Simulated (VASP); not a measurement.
# SiC (P6_3mc) in VASP: single point with PBE

Aim: the single point of SiC with PBE.

Everything below comes from runs of VASP 6.6.1. Logs are shortened: lines on timing, memory, paths and dates and some standing lists are left out, and cuts for length are marked.

### 1 The cell of the first run

It takes space group P6_3mc (No. 186, hexagonal). Conventional cell: a = 3.094 Å, b = 3.094 Å, c = 10.129 Å, α = 90.00°, β = 90.00°, γ = 120.00°. Si (site symmetry 3m) has 4 C at 1.90 Å within 2.5 Å. Within 2.5 Å of Si (site symmetry 3m) lie 4 C at 1.89 to 1.90 Å. C (site symmetry 3m) has 4 Si at 1.89 to 1.90 Å within 2.5 Å. C (site symmetry 3m) has 4 Si at 1.90 Å within 2.5 Å.

### 2 Single point, PBE

File INCAR:

```
  ALGO = Normal
  EDIFF = 1E-6
  ENCUT = 600
  GGA = PE
  GGA_COMPAT = False
  ISIF = 2
  ISMEAR = 0
  LASPH = True
  LCHARG = True
  LELF = True
  LREAL = False
  LVHAR = True
  LWAVE = False
  NBANDS = 26
  NELM = 120
  PREC = Accurate
  SIGMA = 0.01
```

File KPOINTS:

```
k-points
0
Gamma
  12 12 4
```

File POSCAR:

```
SiC
1.0
    3.0941201827     -0.0000000029      0.0000000000
   -1.5470600888      2.6795866820      0.0000000000
    0.0000000000      0.0000000000     10.1293391975
Si C
4 4
Direct
    0.6666666667      0.3333333333      0.9378441882
    0.3333333333      0.6666666667      0.4378441882
    0.0000000000      0.0000000000      0.6878995562
    0.0000000000      0.0000000000      0.1878995562
    0.6666666667      0.3333333333      0.7498074459
    0.3333333333      0.6666666667      0.2498074459
    0.0000000000      0.0000000000      0.5004478096
    0.0000000000      0.0000000000      0.0004478096
```

Potentials or basis: VASP PAW PBE potentials, release 64 (Si, C).

Run with:

```sh
$ cat potpaw_PBE.64/Si/POTCAR potpaw_PBE.64/C/POTCAR > POTCAR
$ mpirun -np 1 vasp_std > vasp.out
```

OUTCAR:

```text
EDIFF = 1E-6
   ENCUT = 600
   GGA = PE
   ISIF = 2
   ISMEAR = 0
   LASPH = True
   LREAL = False
   NELM = 120
   PREC = Accurate

 ion  position               nearest neighbor table
   1  0.667  0.333  0.938-   8 1.90   8 1.90   8 1.90   5 1.90   3 3.10   3 3.10   3 3.10   4 3.10
                             4 3.10   4 3.10
   2  0.333  0.667  0.438-   7 1.90   7 1.90   7 1.90   6 1.90   4 3.10   4 3.10   4 3.10   3 3.10
                             3 3.10   3 3.10
   3  0.000  0.000  0.688-   5 1.89   5 1.89   5 1.89   7 1.90   1 3.10   1 3.10   1 3.10   2 3.10
                             2 3.10   2 3.10
   4  0.000  0.000  0.188-   6 1.89   6 1.89   6 1.89   8 1.90   2 3.10   2 3.10   2 3.10   1 3.10
                             1 3.10   1 3.10
   5  0.667  0.333  0.750-   3 1.89   3 1.89   3 1.89   1 1.90
   6  0.333  0.667  0.250-   4 1.89   4 1.89   4 1.89   2 1.90
   7  0.000  0.000  0.500-   2 1.90   2 1.90   2 1.90   3 1.90
   8  0.000  0.000  0.000-   1 1.90   1 1.90   1 1.90   4 1.90

  LATTYP: Found a hexagonal cell.
 ALAT       =     3.0941201827
 C/A-ratio  =     3.2737381224

  Lattice vectors:

 A1 = (   3.0941201827,  -0.0000000029,   0.0000000000)
 A2 = (  -1.5470600888,   2.6795866820,   0.0000000000)
 A3 = (   0.0000000000,   0.0000000000,  10.1293391975)

Analysis of symmetry for initial positions (statically):
=====================================================================
 Subroutine PRICEL returns:
 Original cell was already a primitive cell.

 Routine SETGRP: Setting up the symmetry group for a
 hexagonal supercell.

 Subroutine GETGRP returns: Found 12 space group operations
 (whereof  6 operations were pure point group operations)
 out of a pool of 24 trial point group operations.

The static configuration has the point symmetry C_3v.
 The point group associated with its full space group is C_6v.

Analysis of symmetry for dynamics (positions and initial velocities):
=====================================================================
 Subroutine PRICEL returns:
 Original cell was already a primitive cell.

 Routine SETGRP: Setting up the symmetry group for a
 hexagonal supercell.

 Subroutine GETGRP returns: Found 12 space group operations
 (whereof  6 operations were pure point group operations)
 out of a pool of 24 trial point group operations.

The dynamic configuration has the point symmetry C_3v.
 The point group associated with its full space group is C_6v.

 Subroutine INISYM returns: Found 12 space group operations
 (whereof  6 operations are pure point group operations),
 and found     1 'primitive' translations

----------------------------------------------------------------------------------------

                                     Primitive cell

  volume of cell :      83.9820

  direct lattice vectors                    reciprocal lattice vectors
     3.094120183 -0.000000003  0.000000000     0.323193652  0.186595941  0.000000000
    -1.547060089  2.679586682  0.000000000     0.000000000  0.373191883  0.000000000
     0.000000000  0.000000000 10.129339198     0.000000000  0.000000000  0.098723123

  length of vectors
     3.094120183  3.094120183 10.129339198     0.373191883  0.373191883  0.098723123

  position of ions in fractional coordinates (direct lattice)
     0.666666667  0.333333333  0.937844188
     0.333333333  0.666666667  0.437844188
     0.000000000  0.000000000  0.687899556
     0.000000000  0.000000000  0.187899556
     0.666666667  0.333333333  0.749807446
     0.333333333  0.666666667  0.249807446
     0.000000000  0.000000000  0.500447810
     0.000000000  0.000000000  0.000447810

  ion indices of the primitive-cell ions
   primitive index   ion index
                 1           1
                 2           2
                 3           3
                 4           4
                 5           5
                 6           6
                 7           7
                 8           8

----------------------------------------------------------------------------------------

 KPOINTS: k-points

Automatic generation of k-mesh.
 Grid dimensions read from file:
 generate k-points for:   12   12    4

 Generating k-lattice:

  Cartesian coordinates                     Fractional coordinates (reciprocal lattice)
     0.026932804  0.015549662  0.000000000     0.083333333  0.000000000  0.000000000
     0.000000000  0.031099324  0.000000000    -0.000000000  0.083333333  0.000000000
     0.000000000  0.000000000  0.024680781     0.000000000  0.000000000  0.250000000

  Length of vectors
     0.031099324  0.031099324  0.024680781

  Shift w.r.t. Gamma in fractional coordinates (k-lattice)
     0.000000000  0.000000000  0.000000000

 Subroutine IBZKPT returns following result:
 ===========================================

 Found     57 irreducible k-points:

 Following reciprocal coordinates:
            Coordinates               Weight
  0.000000  0.000000  0.000000      1.000000
  0.083333 -0.000000  0.000000      6.000000
  0.166667 -0.000000  0.000000      6.000000
  0.250000 -0.000000  0.000000      6.000000
  0.333333  0.000000  0.000000      6.000000
  0.416667 -0.000000  0.000000      6.000000
[... 16 lines left out ...]
  0.250000 -0.000000  0.250000     12.000000
  0.333333  0.000000  0.250000     12.000000
 [... further k-points ...]
   k-points           NKPTS =     57   k-points in BZ     NKDIM =     57   number of bands    NBANDS=     26
   number of dos      NEDOS =    301   number of ions     NIONS =      8
   total plane-waves  NPLWV =  65856
   dimension x,y,z NGX =    28 NGY =   28 NGZ =   84
   dimension x,y,z NGXF=    56 NGYF=   56 NGZF=  168
   ions per type =               4   4
   NGX,Y,Z   is equivalent  to a cutoff of  15.04, 15.04, 13.79 a.u.
   NGXF,Y,Z  is equivalent  to a cutoff of  30.09, 30.09, 27.57 a.u.
 SYSTEM =  unknown system
   PREC   = accura    normal or accurate (medium, high low for compatibility)
   ISTART =      0    job   : 0-new  1-cont  2-samecut
   ICHARG =      2    charge: 1-file 2-atom 10-const
   ISPIN  =      1    spin polarized calculation?
   LNONCOLLINEAR =      F non collinear calculations
   LSORBIT =      F    spin-orbit coupling
   LASPH  =      T    aspherical Exc in radial PAW
   ENCUT  =  600.0 eV  44.10 Ry    6.64 a.u.   6.18  6.18 20.23*2*pi/ulx,y,z
   NELM   =    120;   NELMIN=  2; NELMDL= -5     # of ELM steps
   EDIFF  = 0.1E-05   stopping-criterion for ELM
   LREAL  =      F    real-space projection
   EDIFFG = 0.1E-04   stopping-criterion for IOM
   NSW    =      0    number of steps for IOM
   IBRION =     -1    ionic relax: 0-MD 1-quasi-New 2-CG
   NFREE  =      0    steps in history (QN), initial steepest desc. (CG)
   ISIF   =      2    stress and relaxation
   ISYM   =      2    0-nonsym 1-usesym 2-fastsym
   POTIM  = 0.5000    time-step for ionic-motion
   TEBEG  =    0.0;   TEEND  =   0.0 temperature during run
   PSTRESS=    0.0 pullay stress
   NELECT =      32.0000    total number of electrons
   NUPDOWN=      -1.0000    fix difference up-down
   EMIN   =  10.00;   EMAX   =-10.00  energy-range for DOS
   EFERMI =   0.00;   METHOD = LEGACY
   ISMEAR =     0;   SIGMA  =   0.01  broadening in eV -4-tet -1-fermi 0-gaus
   EFERMI_NEDOS =   21; number of points for ismear=-14 and -15
   IALGO  =     38    algorithm
   IMIX   =      4    mixing-type and parameters
     AMIX     =   0.40;   BMIX     =  1.00
     AMIX_MAG =   1.60;   BMIX_MAG =  1.00
  volume/ion in A,a.u.               =      10.50        70.84
  Fermi-wavevector in a.u.,A,eV,Ry     =   1.186851  2.242823 19.165368  1.408615
  Thomas-Fermi vector in A             =   2.323015
   LORBIT       =      0    0 simple, 1 ext, 2 COOP (PROOUT), +10 PAW based schemes
   GGA     = PE    functional components
   LHFCALC =     F    Hartree Fock is set to
   AEXX    =    0.0000 exact exchange contribution
   IVDW    =     0    specifies the selected vdW correction
   LEPSILON=     F    determine dielectric tensor
   LRPA    =     F    only Hartree local field effects (RPA)
 non-spin polarized calculation
 Gauss-broadening in eV      SIGMA  =   0.01
  energy-cutoff  :      600.00
  volume of cell :       83.98
 maximum number of plane-waves:      2820
 NGX is ok and might be reduce to    28

 number of electron      32.0000000 magnetization

 Free energy of the ion-electron system (eV)
  ---------------------------------------------------
  ext. energy  EPLUGINS =         0.00000000
  ---------------------------------------------------
  free energy    TOTEN  =       -60.25450850 eV

  energy without entropy =      -60.25450850  energy(sigma->0) =      -60.25450850

 E-fermi :   8.1047     XC(G=0): -11.2898

 val. band max:        8.0100679356   @ k =   0.0000   0.0000   0.0000
 cond. band min:      10.2334328517   @ k =   0.5000  -0.0000   0.0000
 fundamental gap:      2.2233649162
 Fermi energy:         8.1047094102

 k-point     1 :       0.0000    0.0000    0.0000
  band No.  band energies     occupation
      1      -7.3552      2.00000
      2      -6.1921      2.00000
      3      -6.1563      2.00000
      4      -3.8434      2.00000
      5      -0.5172      2.00000
      6       3.6577      2.00000
[... 18 lines left out ...]
     25      15.2994      0.00000
     26      15.9847      0.00000

 k-point     2 :       0.0833   -0.0000    0.0000
  band No.  band energies     occupation
      1      -7.2360      2.00000
      2      -6.0769      2.00000
      3      -6.0406      2.00000
      4      -3.7427      2.00000
      5      -0.4085      2.00000
      6       3.6934      2.00000
[... 18 lines left out ...]
     25      15.3645      0.00000
[... 608 lines left out ...]
     25      16.6637      0.00000
     26      16.8904      0.00000

 k-point    24 :       0.3333    0.0000    0.2500
  band No.  band energies     occupation
      1      -5.4536      2.00000
      2      -4.9013      2.00000
      3      -3.8778      2.00000
      4      -2.7498      2.00000
      5       0.7798      2.00000
      6       1.3086      2.00000
[... 18 lines left out ...]
     25      16.5306      0.00000
     26      17.1548      0.00000

 [... further k-points ...]

------------------------ aborting loop because EDIFF is reached ----------------------------------------

  FORCE on cell =-STRESS in cart. coord.  units (eV):
  Direction    XX          YY          ZZ          XY          YZ          ZX
  --------------------------------------------------------------------------------------
  -------------------------------------------------------------------------------------
  Total       -0.0982186     -0.0982186     -0.0947029     -0.0000000      0.0000000     -0.0000000
  in kB       -1.8737790     -1.8737790     -1.8067076     -0.0000000      0.0000000     -0.0000000
  external PRESSURE =      -1.8514219 kB  Pullay stress =       0.0000000 kB

 VOLUME and BASIS-vectors are now :
 -----------------------------------------------------------------------------
  energy-cutoff  :      600.00
  volume of cell :       83.98
      direct lattice vectors                 reciprocal lattice vectors
     3.094120183 -0.000000003  0.000000000     0.323193652  0.186595941  0.000000000
    -1.547060089  2.679586682  0.000000000     0.000000000  0.373191883  0.000000000
     0.000000000  0.000000000 10.129339198     0.000000000  0.000000000  0.098723123

 POSITION                                       TOTAL-FORCE (eV/Angst)
 -----------------------------------------------------------------------------------
      1.54706      0.89320      9.49974        -0.000000      0.000000      0.001186
      0.00000      1.78639      4.43507        -0.000000     -0.000000      0.001186
      0.00000      0.00000      6.96797        -0.000000      0.000000     -0.001129
      0.00000      0.00000      1.90330         0.000000     -0.000000     -0.001129
      1.54706      0.89320      7.59505        -0.000000      0.000000     -0.000125
      0.00000      1.78639      2.53038         0.000000     -0.000000     -0.000125
      0.00000      0.00000      5.06921         0.000000     -0.000000      0.000068
      0.00000      0.00000      0.00454        -0.000000      0.000000      0.000068
 -----------------------------------------------------------------------------------
    total drift:                                0.000000      0.000000     -0.000903

  FREE ENERGIE OF THE ION-ELECTRON SYSTEM (eV)
  ---------------------------------------------------
  free  energy   TOTEN  =       -60.2545085020 eV

  energy  without entropy=      -60.2545085020  energy(sigma->0) =      -60.25450850
```

It took 4.6 min on 1 thread of Intel Xeon 8259CL, shared host; peak memory 0.3 GiB.

What came out:

```
Free energy            : -60.2545 eV
Pressure               : -0.2 GPa
Band gap on the k mesh : 2.22 eV (least direct gap 3.34 eV)
```
